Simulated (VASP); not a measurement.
# AlRu (I4/mmm) in VASP: single point with PBEsol

Aim: the single point of AlRu with PBEsol.

Program: VASP 6.6.1. These are calculated values, not measurements. Logs are shortened: lines on timing, memory, paths and dates and some standing lists are left out, and cuts for length are marked.

### 1 The cell of the first run

It takes space group I4/mmm (No. 139, tetragonal). Conventional cell: a = 4.209 Å, b = 4.209 Å, c = 5.953 Å, α = 90.00°, β = 90.00°, γ = 90.00°. Within 3.4 Å of Al (site symmetry 4mm) lie 8 Ru at 2.55 to 2.61 Å and 6 Al at 2.88 to 3.08 Å. Ru (site symmetry mmm) has 8 Al at 2.55 to 2.61 Å and 6 Ru at 2.98 Å within 3.4 Å.

### 2 Single point, PBEsol (atoms displaced along a vibrational mode)

File INCAR:

```
SYSTEM = AlRu
PREC = Accurate
ENCUT = 520
EDIFF = 1E-6
ISMEAR = 0
SIGMA = 0.15
LREAL = .FALSE.
LASPH = .TRUE.
NELM = 60
ALGO = Fast
ISIF = 2
LWAVE = .FALSE.
LCHARG = .FALSE.
GGA = PS
NBANDS = 25
```

File KPOINTS:

```
Automatic mesh
0
G
  18 18 18
  0 0 0
```

File POSCAR:

```
AlRu
1.0
   -2.9764078218      0.0000000000     -2.9764078218
    0.0000000000     -2.9764078218     -2.9764078218
   -2.9764078218     -2.9764078218      0.0000000000
Al Ru
2 2
Direct
   -0.0083993866      0.0083993866      0.0083993866
    0.5083993866      0.4916006134      0.4916006134
    0.2500000000      0.2500000000      0.2500000000
    0.7500000000      0.7500000000      0.7500000000
```

Potentials or basis: VASP PAW PBE potentials, release 64 (Al, Ru_pv).

The run is started by

```
cat potpaw_PBE.64/Al/POTCAR potpaw_PBE.64/Ru_pv/POTCAR > POTCAR
mpirun -np 1 vasp_std > vasp.out
```

OUTCAR:

```text
SYSTEM = AlRu
   PREC = Accurate
   ENCUT = 520
   EDIFF = 1E-6
   ISMEAR = 0
   LREAL = .FALSE.
   LASPH = .TRUE.
   NELM = 60
   ISIF = 2
   GGA = PS

 ion  position               nearest neighbor table
   1  0.992  0.008  0.008-   4 2.55   4 2.55   3 2.55   3 2.55   3 2.61   4 2.61   3 2.61   4 2.61
                             2 2.88   2 2.98   2 2.98   2 2.98   2 2.98   2 3.08
   2  0.508  0.492  0.492-   3 2.55   3 2.55   4 2.55   4 2.55   3 2.61   3 2.61   4 2.61   4 2.61
                             1 2.88   1 2.98   1 2.98   1 2.98   1 2.98   1 3.08
   3  0.250  0.250  0.250-   1 2.55   1 2.55   2 2.55   2 2.55   2 2.61   1 2.61   2 2.61   1 2.61
                             4 2.98   4 2.98   4 2.98   4 2.98   4 2.98   4 2.98
   4  0.750  0.750  0.750-   2 2.55   2 2.55   1 2.55   1 2.55   2 2.61   2 2.61   1 2.61   1 2.61
                             3 2.98   3 2.98   3 2.98   3 2.98   3 2.98   3 2.98

  LATTYP: Found a face centered cubic cell.
 ALAT       =     5.9528156436

  Lattice vectors:

 A1 = (  -2.9764078218,   0.0000000000,  -2.9764078218)
 A2 = (   0.0000000000,  -2.9764078218,  -2.9764078218)
 A3 = (  -2.9764078218,  -2.9764078218,   0.0000000000)

Analysis of symmetry for initial positions (statically):
=====================================================================
 Subroutine PRICEL returns:
 Original cell was already a primitive cell.

 Routine SETGRP: Setting up the symmetry group for a
 face centered cubic supercell.

 Subroutine GETGRP returns: Found 16 space group operations
 (whereof  8 operations were pure point group operations)
 out of a pool of 48 trial point group operations.

The static configuration has the point symmetry C_4v.
 The point group associated with its full space group is D_4h.

Analysis of symmetry for dynamics (positions and initial velocities):
=====================================================================
 Subroutine PRICEL returns:
 Original cell was already a primitive cell.

 Routine SETGRP: Setting up the symmetry group for a
 face centered cubic supercell.

 Subroutine GETGRP returns: Found 16 space group operations
 (whereof  8 operations were pure point group operations)
 out of a pool of 48 trial point group operations.

The dynamic configuration has the point symmetry C_4v.
 The point group associated with its full space group is D_4h.

 Subroutine INISYM returns: Found 16 space group operations
 (whereof  8 operations are pure point group operations),
 and found     1 'primitive' translations

----------------------------------------------------------------------------------------

                                     Primitive cell
[... 99 lines left out ...]
   IBRION =     -1    ionic relax: 0-MD 1-quasi-New 2-CG
   NFREE  =      0    steps in history (QN), initial steepest desc. (CG)
   ISIF   =      2    stress and relaxation
   ISYM   =      2    0-nonsym 1-usesym 2-fastsym
   POTIM  = 0.5000    time-step for ionic-motion
   TEBEG  =    0.0;   TEEND  =   0.0 temperature during run
   PSTRESS=    0.0 pullay stress
   NELECT =      34.0000    total number of electrons
   NUPDOWN=      -1.0000    fix difference up-down
   EMIN   =  10.00;   EMAX   =-10.00  energy-range for DOS
   EFERMI =   0.00;   METHOD = LEGACY
   ISMEAR =     0;   SIGMA  =   0.15  broadening in eV -4-tet -1-fermi 0-gaus
   EFERMI_NEDOS =   21; number of points for ismear=-14 and -15
   IALGO  =     68    algorithm
   IMIX   =      4    mixing-type and parameters
     AMIX     =   0.40;   BMIX     =  1.00
     AMIX_MAG =   1.60;   BMIX_MAG =  1.00
  volume/ion in A,a.u.               =      13.18        88.97
  Fermi-wavevector in a.u.,A,eV,Ry     =   1.414269  2.672581 27.213787  2.000157
  Thomas-Fermi vector in A             =   2.535829
   LORBIT       =      0    0 simple, 1 ext, 2 COOP (PROOUT), +10 PAW based schemes
   GGA     = PS    functional components
   LHFCALC =     F    Hartree Fock is set to
   AEXX    =    0.0000 exact exchange contribution
   IVDW    =     0    specifies the selected vdW correction
   LEPSILON=     F    determine dielectric tensor
   LRPA    =     F    only Hartree local field effects (RPA)
 non-spin polarized calculation
 RMM-DIIS sequential band-by-band and
 Gauss-broadening in eV      SIGMA  =   0.15
  energy-cutoff  :      520.00
  volume of cell :       52.74
 maximum number of plane-waves:      1435
   NGX = 15   NGY = 15   NGZ = 15

 number of electron      33.9999999 magnetization

 Free energy of the ion-electron system (eV)
  ---------------------------------------------------
  ext. energy  EPLUGINS =         0.00000000
  ---------------------------------------------------
  free energy    TOTEN  =       -31.02721471 eV

  energy without entropy =      -30.99198295  energy(sigma->0) =      -31.00959883

 E-fermi :  10.8162     XC(G=0): -12.7651

 val. band max:       10.8135896855   @ k =   0.0000   0.3333   0.1667
 cond. band min:      10.8164924264   @ k =   0.0556   0.4444   0.1667
 fundamental gap:      0.0029027408
 Fermi energy:        10.8162041107

 k-point     1 :       0.0000    0.0000    0.0000
  band No.  band energies     occupation
      1     -31.0777      2.00000
      2     -31.0777      2.00000
      3     -31.0754      2.00000
      4     -30.9053      2.00000
      5     -30.9045      2.00000
      6     -30.9045      2.00000
[... 661 lines left out ...]
     24      17.4759      0.00000
     25      20.5735      0.00000

 [... further k-points ...]

------------------------ aborting loop because EDIFF is reached ----------------------------------------

  FORCE on cell =-STRESS in cart. coord.  units (eV):
  Direction    XX          YY          ZZ          XY          YZ          ZX
  --------------------------------------------------------------------------------------
  -------------------------------------------------------------------------------------
  Total        0.0959614      0.1184310      0.0959614     -0.0000000      0.0000000     -0.0000000
  in kB        2.9154111      3.5980636      2.9154111     -0.0000000      0.0000000     -0.0000000
  external PRESSURE =       3.1429620 kB  Pullay stress =       0.0000000 kB

 VOLUME and BASIS-vectors are now :
 -----------------------------------------------------------------------------
  energy-cutoff  :      520.00
  volume of cell :       52.74
      direct lattice vectors                 reciprocal lattice vectors
    -2.976407822  0.000000000 -2.976407822    -0.167987732  0.167987732 -0.167987732
     0.000000000 -2.976407822 -2.976407822     0.167987732 -0.167987732 -0.167987732
    -2.976407822 -2.976407822  0.000000000    -0.167987732 -0.167987732  0.167987732

 POSITION                                       TOTAL-FORCE (eV/Angst)
 -----------------------------------------------------------------------------------
     -2.97641     -0.05000     -2.97641         0.000000      0.593753      0.000000
     -2.97641     -2.92641     -2.97641         0.000000     -0.593753      0.000000
     -1.48820     -1.48820     -1.48820        -0.000000     -0.000000     -0.000000
     -4.46461     -4.46461     -4.46461         0.000000     -0.000000     -0.000000
 -----------------------------------------------------------------------------------
    total drift:                                0.000000      0.000000      0.000000

  FREE ENERGIE OF THE ION-ELECTRON SYSTEM (eV)
  ---------------------------------------------------
  free  energy   TOTEN  =       -31.0272147075 eV

  energy  without entropy=      -30.9919829484  energy(sigma->0) =      -31.00959883
```

stdout:

```text
POSCAR found type information on POSCAR AlRu
 POSCAR found :  2 types and       4 ions
 scaLAPACK will be used
 -----------------------------------------------------------------------------
|                                                                             |
|                                                                             |
|     You enforced a specific xc type in the INCAR file but a different       |
|     I HOPE YOU KNOW WHAT YOU ARE DOING!                                     |
|                                                                             |
 -----------------------------------------------------------------------------

 LDA part: xc-table for (Slater+PW92), standard interpolation
 POSCAR, INCAR and KPOINTS ok, starting setup
 FFT: planning ... GRIDC
 FFT: planning ... GRID_SOFT
 FFT: planning ... GRID
 WAVECAR not read
 entering main loop
```

Run time: 3.7 min. Hardware: 1 thread of Intel Xeon 6975P-C (Granite Rapids), shared host; peak memory 0.58 GiB.

Results:

| Property | Result |
| --- | --- |
| Free energy | -31.0272 eV |
| Pressure | 0.3 GPa |
| Largest force | 0.594 eV/Å |
| Band gap on the k mesh | zero (bands 17 and 18 overlap by 2.89 eV) |

Forces on the atoms (eV/Å):
```
Al   0.000  0.594  0.000
Al   0.000 -0.594  0.000
Ru   0.000  0.000  0.000
Ru   0.000  0.000  0.000
```

Levels at points of the mesh, in eV from the Fermi level:
```
           k point  band 15  band 16  band 17  band 18  band 19  band 20
(0.00, 0.00, 0.00)     0.19     1.66     1.66     2.69     4.10     4.10
(0.50, 0.00, 0.00)    -1.35    -1.33    -1.32    -1.23     5.36     5.38
(0.50, 0.50, 0.00)    -1.37    -1.20    -1.20     0.45     1.56     2.34
(0.00, 0.50, 0.50)    -1.38    -1.19    -1.19     0.44     1.56     2.34
```

Caveat: the cell differs from its parent crystal (atoms displaced along a vibrational mode); the PAW data sets were made with another functional, which shifts forces and pressure a little.
